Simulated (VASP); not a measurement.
A run of VASP 6.6.1:

File INCAR:

```
PREC = Accurate ; ENCUT = 520
EDIFF = 1E-6 ; ISMEAR = 0
SIGMA = 0.1 ; LREAL = F
LASPH = T ; NELM = 100
ALGO = Normal ; ISIF = 2
LWAVE = F ; LCHARG = F
GGA = PE ; NBANDS = 33
```

Contents of KPOINTS:

```
regular mesh
0
Gamma
  4 4 4
```

File POSCAR:

```
ZrGa2S2
1.0
    4.4283012400      0.0000000000      0.0000000000
    0.0000000000      4.4283012400      0.0000000000
    0.0000000000      0.0000000000      6.3355147000
Zr Ga S
1 2 2
Direct
    0.5000000000      0.5000000000      0.6554381500
    0.5000000000      0.0000000000      0.8125503100
    0.0000000000      0.5000000000      0.8125503100
    0.5000000000      0.0000000000      0.4035034600
    0.0000000000      0.5000000000      0.4035034600
```

Potentials or basis: VASP PAW PBE potentials, release 64 (Zr_sv, Ga_d, S).

The run is started by

```sh
$ cat potpaw_PBE.64/Zr_sv/POTCAR potpaw_PBE.64/Ga_d/POTCAR potpaw_PBE.64/S/POTCAR > POTCAR
$ mpirun -np 1 vasp_std > vasp.out
```

Hardware: 1 thread of AMD EPYC 9R45 96-Core Processor (Zen 5) (shared host).

Task: Estimate the wall time of this run.

Result: Wall time 50 s on 1 thread of AMD EPYC 9R45 96-Core Processor (Zen 5), on a shared host, peak memory 0.24 GiB. Counts: scf iterations 15, k points 18.
